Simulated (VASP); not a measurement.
# Cs2OsPdI5 (a cell with a defect) in VASP: single point with PBE

Aim: the single point of Cs2OsPdI5 (a cell with a defect) with PBE.

Everything below comes from runs of VASP 6.6.1. Logs are shortened: lines on timing, memory, paths and dates and some standing lists are left out, and cuts for length are marked.

### Step 1. The cell of the first run

The cell holds a defect, 9 atoms: a = 7.533 Å, b = 7.731 Å, c = 7.670 Å, α = 110.66°, β = 109.36°, γ = 108.53°.

### Step 2. Single point, PBE

POSCAR

```
Cs2OsPdI5
1.0
   -4.3391520000      4.3351310000      4.3738850000
    4.4074180000     -4.4400650000      4.5423430000
    4.3532510000      4.4541640000     -4.4759460000
Pd Cs I Os
1 2 5 1
Direct
    0.9641430000      0.9991230000      0.0255950000
    0.7435870000      0.2533800000      0.5336930000
    0.2379320000      0.7311010000      0.4993070000
    0.8310470000      0.8055410000      0.6160310000
    0.7921260000      0.2104150000      0.0155700000
    0.1620750000      0.1485590000      0.3815230000
    0.2427580000      0.7869910000      0.0184050000
    0.3484790000      0.3326620000      0.9715780000
    0.6708900000      0.6727650000      0.9502320000
```

INCAR.step1

```
SYSTEM = Cs2OsPdI5
PREC = Accurate ; ENCUT = 520
EDIFF = 1E-6 ; ISMEAR = -1
SIGMA = 0.1 ; LREAL = .False.
LASPH = .True. ; NELM = 100
ALGO = Normal ; ISIF = 2
LWAVE = .False. ; LCHARG = .True.
LMAXMIX = 4 ; GGA = PE
NBANDS = 46
```

KPOINTS.step1

```
Automatic mesh
0
Gamma
  3 3 3
  0 0.5 0
```

INCAR.step2

```
SYSTEM = Cs2OsPdI5
PREC = Accurate ; ENCUT = 520
EDIFF = 1E-6 ; ISMEAR = -5
SIGMA = 0.1 ; LREAL = .False.
LASPH = .True. ; NELM = 100
ALGO = Normal ; ISIF = 2
LWAVE = .False. ; LCHARG = .False.
LMAXMIX = 4 ; GGA = PE
LORBIT = 10 ; NBANDS = 46
NEDOS = 1001 ; ICHARG = 11
```

KPOINTS.step2

```
Automatic mesh
0
Gamma
  5 5 5
  0 0 0
```

Potentials or basis: VASP PAW PBE potentials, release 64 (Pd, Cs_sv, I, Os).

Command:

```
cat potpaw_PBE.64/Pd/POTCAR potpaw_PBE.64/Cs_sv/POTCAR potpaw_PBE.64/I/POTCAR potpaw_PBE.64/Os/POTCAR > POTCAR
cp INCAR.step1 INCAR
cp KPOINTS.step1 KPOINTS
mpirun -np 1 vasp_std > vasp.out
cp INCAR.step2 INCAR
cp KPOINTS.step2 KPOINTS
mpirun -np 1 vasp_std > vasp.out
```

OUTCAR:

```text
SYSTEM = Cs2OsPdI5
   PREC = Accurate
   ENCUT = 520
   EDIFF = 1E-6
   ISMEAR = -5
   LREAL = .False.
   LASPH = .True.
   NELM = 100
   ISIF = 2
   GGA = PE
   LORBIT = 10
   ICHARG = 11

 ion  position               nearest neighbor table
   1  0.964  0.999  0.026-   6 2.23   5 2.39   9 2.48   4 2.60   7 3.05   8 3.47
   2  0.744  0.253  0.534-
   3  0.238  0.731  0.499-
   4  0.831  0.806  0.616-   1 2.60
   5  0.792  0.210  0.016-   1 2.39   6 3.53
   6  0.162  0.149  0.382-   1 2.23   5 3.53   7 3.56
   7  0.243  0.787  0.018-   1 3.05   6 3.56
   8  0.348  0.333  0.972-   9 3.06   1 3.47
   9  0.671  0.673  0.950-   1 2.48   8 3.06

  LATTYP: Found a triclinic cell.
 ALAT       =    21.7728700914
 B/A-ratio  =     0.3550868844
 C/A-ratio  =     0.5708804189
 COS(alpha) =     0.0059894433
 COS(beta)  =     0.2906330309
 COS(gamma) =     0.9443928096

  Lattice vectors:

 A1 = (   8.8007370000, -17.6694250000,   9.1867470000)
 A2 = (   4.4074180000,  -4.4400650000,   4.5423430000)
 A3 = (  -8.7747680000,  -8.8033940000,   0.0356640000)

Analysis of symmetry for initial positions (statically):
=====================================================================
 Subroutine PRICEL returns:
 Original cell was already a primitive cell.

 Routine SETGRP: Setting up the symmetry group for a
 triclinic supercell.

 Subroutine GETGRP returns: Found  1 space group operations
 (whereof  1 operations were pure point group operations)
 out of a pool of  2 trial point group operations.

The static configuration has the point symmetry C_1 .

Analysis of symmetry for dynamics (positions and initial velocities):
=====================================================================
 Subroutine PRICEL returns:
 Original cell was already a primitive cell.

 Routine SETGRP: Setting up the symmetry group for a
 triclinic supercell.

 Subroutine GETGRP returns: Found  1 space group operations
 (whereof  1 operations were pure point group operations)
 out of a pool of  2 trial point group operations.

The dynamic configuration has the point symmetry C_1 .

 Subroutine INISYM returns: Found  1 space group operations
 (whereof  1 operations are pure point group operations),
 and found     1 'primitive' translations

----------------------------------------------------------------------------------------

                                     Primitive cell

  volume of cell :     343.2074

  direct lattice vectors                    reciprocal lattice vectors
    -4.339152000  4.335131000  4.373885000    -0.001045576  0.115094608  0.113517590
     4.407418000 -4.440065000  4.542343000     0.113301200  0.001110672  0.111300645
     4.353251000  4.454164000 -4.475946000     0.113960196  0.113597356  0.000464391

  length of vectors
     7.533423582  7.731260606  7.669710803     0.161660463  0.158827671  0.160908363

  position of ions in fractional coordinates (direct lattice)
     0.964143000  0.999123000  0.025595000
     0.743587000  0.253380000  0.533693000
     0.237932000  0.731101000  0.499307000
     0.831047000  0.805541000  0.616031000
     0.792126000  0.210415000  0.015570000
     0.162075000  0.148559000  0.381523000
     0.242758000  0.786991000  0.018405000
     0.348479000  0.332662000  0.971578000
     0.670890000  0.672765000  0.950232000

  ion indices of the primitive-cell ions
   primitive index   ion index
                 1           1
                 2           2
                 3           3
                 4           4
                 5           5
                 6           6
                 7           7
                 8           8
                 9           9

----------------------------------------------------------------------------------------

 KPOINTS: Automatic mesh

Automatic generation of k-mesh.
 Grid dimensions read from file:
 generate k-points for:    5    5    5

 Generating k-lattice:

  Cartesian coordinates                     Fractional coordinates (reciprocal lattice)
    -0.000209115  0.023018922  0.022703518     0.200000000 -0.000000000  0.000000000
     0.022660240  0.000222134  0.022260129     0.000000000  0.200000000  0.000000000
     0.022792039  0.022719471  0.000092878    -0.000000000 -0.000000000  0.200000000

  Length of vectors
     0.032332093  0.031765534  0.032181673

  Shift w.r.t. Gamma in fractional coordinates (k-lattice)
     0.000000000  0.000000000  0.000000000

 TETIRR: Found    372 inequivalent tetrahedra from      750

 Subroutine IBZKPT returns following result:
 ===========================================

 Found     63 irreducible k-points:

 Following reciprocal coordinates:
            Coordinates               Weight
  0.000000  0.000000  0.000000      1.000000
  0.200000  0.000000  0.000000      2.000000
  0.400000  0.000000  0.000000      2.000000
  0.000000  0.200000 -0.000000      2.000000
  0.200000  0.200000  0.000000      2.000000
  0.400000  0.200000 -0.000000      2.000000
[... 16 lines left out ...]
 -0.200000  0.200000  0.200000      2.000000
  0.000000  0.400000  0.200000      2.000000
 [... further k-points ...]
   k-points           NKPTS =     63   k-points in BZ     NKDIM =     63   number of bands    NBANDS=     46
   number of dos      NEDOS =   1001   number of ions     NIONS =      9
   total plane-waves  NPLWV = 201600
   dimension x,y,z NGX =    56 NGY =   60 NGZ =   60
   dimension x,y,z NGXF=   112 NGYF=  120 NGZF=  120
   ions per type =               1   2   5   1
   NGX,Y,Z   is equivalent  to a cutoff of  12.36, 12.90, 13.01 a.u.
   NGXF,Y,Z  is equivalent  to a cutoff of  24.72, 25.80, 26.01 a.u.
 SYSTEM =  Cs2OsPdI5
   PREC   = accura    normal or accurate (medium, high low for compatibility)
   ISTART =      0    job   : 0-new  1-cont  2-samecut
   ICHARG =     11    charge: 1-file 2-atom 10-const
   ISPIN  =      1    spin polarized calculation?
   LNONCOLLINEAR =      F non collinear calculations
   LSORBIT =      F    spin-orbit coupling
   LASPH  =      T    aspherical Exc in radial PAW
   ENCUT  =  520.0 eV  38.22 Ry    6.18 a.u.  14.01 14.38 14.26*2*pi/ulx,y,z
   NELM   =    100;   NELMIN=  2; NELMDL=  0     # of ELM steps
   EDIFF  = 0.1E-05   stopping-criterion for ELM
   LREAL  =      F    real-space projection
   EDIFFG = 0.1E-04   stopping-criterion for IOM
   NSW    =      0    number of steps for IOM
   IBRION =     -1    ionic relax: 0-MD 1-quasi-New 2-CG
   NFREE  =      0    steps in history (QN), initial steepest desc. (CG)
   ISIF   =      2    stress and relaxation
   ISYM   =      2    0-nonsym 1-usesym 2-fastsym
   POTIM  = 0.5000    time-step for ionic-motion
   TEBEG  =    0.0;   TEEND  =   0.0 temperature during run
   PSTRESS=    0.0 pullay stress
   NELECT =      71.0000    total number of electrons
   NUPDOWN=      -1.0000    fix difference up-down
   EMIN   =  10.00;   EMAX   =-10.00  energy-range for DOS
   EFERMI =   0.00;   METHOD = LEGACY
   ISMEAR =    -5;   SIGMA  =   0.10  broadening in eV -4-tet -1-fermi 0-gaus
   EFERMI_NEDOS =   21; number of points for ismear=-14 and -15
   IALGO  =     38    algorithm
   IMIX   =      4    mixing-type and parameters
     AMIX     =   0.40;   BMIX     =  1.00
     AMIX_MAG =   1.60;   BMIX_MAG =  1.00
  volume/ion in A,a.u.               =      38.13       257.34
  Fermi-wavevector in a.u.,A,eV,Ry     =   0.968223  1.829676 12.754860  0.937456
  Thomas-Fermi vector in A             =   2.098174
   LORBIT       =     10    0 simple, 1 ext, 2 COOP (PROOUT), +10 PAW based schemes
   GGA     = PE    functional components
   LHFCALC =     F    Hartree Fock is set to
   AEXX    =    0.0000 exact exchange contribution
   IVDW    =     0    specifies the selected vdW correction
   LEPSILON=     F    determine dielectric tensor
   LRPA    =     F    only Hartree local field effects (RPA)
 non-spin polarized calculation
 Fermi weights with tetrahedron method with Bloechl corrections
  energy-cutoff  :      520.00
  volume of cell :      343.21
 maximum number of plane-waves:      9270

 number of electron      71.0000002 magnetization

 Free energy of the ion-electron system (eV)
  ---------------------------------------------------
  ext. energy  EPLUGINS =         0.00000000
  ---------------------------------------------------
  free energy    TOTEN  =       -23.92825760 eV

  energy without entropy =      -23.92825760  energy(sigma->0) =      -23.92825760

 E-fermi :   3.1505     XC(G=0):  -8.4839

 val. band max:        3.1518956212   @ k =  -0.2000   0.4000   0.4000
 cond. band min:       3.1491422967   @ k =  -0.2000   0.4000  -0.0000
 fundamental gap:     -0.0027533245
 Fermi energy:         3.1505192045

 k-point     1 :       0.0000    0.0000    0.0000
  band No.  band energies     occupation
      1     -18.1327      2.00000
      2     -18.0972      2.00000
      3     -10.2793      2.00000
      4      -9.6997      2.00000
      5      -9.3600      2.00000
      6      -8.9808      2.00000
[... 38 lines left out ...]
     45       7.7351      0.00000
     46       7.8389      0.00000

 k-point     2 :       0.2000    0.0000    0.0000
  band No.  band energies     occupation
      1     -18.1295      2.00000
      2     -18.1001      2.00000
      3     -10.2700      2.00000
      4      -9.7112      2.00000
      5      -9.3642      2.00000
      6      -9.0006      2.00000
[... 1070 lines left out ...]
 k-point    24 :       0.0000    0.4000    0.2000
  band No.  band energies     occupation
      1     -18.1217      2.00000
      2     -18.1075      2.00000
      3     -10.2561      2.00000
      4      -9.7261      2.00000
      5      -9.3728      2.00000
      6      -9.0345      2.00000
[... 38 lines left out ...]
     45       8.2155      0.00000
     46       8.4237      0.00000

 [... further k-points ...]

------------------------ aborting loop because EDIFF is reached ----------------------------------------

  FORCE on cell =-STRESS in cart. coord.  units (eV):
  Direction    XX          YY          ZZ          XY          YZ          ZX
  --------------------------------------------------------------------------------------
  -------------------------------------------------------------------------------------
  Total       11.7866773     13.9085732     -2.7377857      7.1588206     -1.2480167      0.5443061
  in kB       55.0231308     64.9286669    -12.7806620     33.4191487     -5.8260511      2.5409560
  external PRESSURE =      35.7237119 kB  Pullay stress =       0.0000000 kB

 VOLUME and BASIS-vectors are now :
 -----------------------------------------------------------------------------
  energy-cutoff  :      520.00
  volume of cell :      343.21
      direct lattice vectors                 reciprocal lattice vectors
    -4.339152000  4.335131000  4.373885000    -0.001045576  0.115094608  0.113517590
     4.407418000 -4.440065000  4.542343000     0.113301200  0.001110672  0.111300645
     4.353251000  4.454164000 -4.475946000     0.113960196  0.113597356  0.000464391

 POSITION                                       TOTAL-FORCE (eV/Angst)
 -----------------------------------------------------------------------------------
      0.33141     -0.14248      8.64085        -5.637740     -1.951481     -0.185772
      0.21351      4.47568      2.01452        -0.046072     -0.026097      0.151850
      4.36345      0.00933      2.12673        -0.177293      0.275930      0.168370
      2.62605      2.76995      4.53663        -0.665193     -1.196871     -0.560580
     -2.44199      2.56907      4.35075         2.148507     -2.147700      0.065513
      1.61236      1.74237     -0.32397         4.661995      5.063811     -0.187771
      2.49536     -2.35992      4.55420        -0.416604      0.142507      0.028789
      4.18360      4.36123     -1.31346        -0.023709      0.104570      1.935666
      4.19066      4.15376      1.73714         0.156108     -0.264669     -1.416065
 -----------------------------------------------------------------------------------
    total drift:                                0.006840      0.003968     -0.021755

  FREE ENERGIE OF THE ION-ELECTRON SYSTEM (eV)
  ---------------------------------------------------
  free  energy   TOTEN  =       -23.9282576008 eV

  energy  without entropy=      -23.9282576008  energy(sigma->0) =      -23.92825760

 total charge

# of ion       s       p       d       tot
------------------------------------------
    1        0.599   0.666   8.659   9.923
    2        1.835   4.703   0.036   6.574
    3        1.835   4.703   0.037   6.575
    4        1.511   2.765   0.025   4.301
    5        1.519   2.773   0.046   4.338
    6        1.518   2.810   0.070   4.399
    7        1.522   2.739   0.015   4.276
    8        1.520   2.695   0.014   4.228
    9        0.526   0.144   5.863   6.532
--------------------------------------------------
tot         12.386  23.997  14.764  51.148
```

Run time: 19 min. Hardware: 1 thread of Intel Xeon Platinum 8488C (Sapphire Rapids), shared host; peak memory 1.1 GiB.

What came out:

```yaml
Valence_electrons_inside_the_program's_atomic_spheres: Pd 9.92; Cs 6.57, 6.58; I 4.30, 4.34, 4.40, 4.28, 4.23; Os 6.53
```

Caveat: spin-orbit coupling is left out, which moves the levels of the heavy elements; an odd number of electrons without spin polarisation forces a metal; a magnetic or distorted state may lie lower.
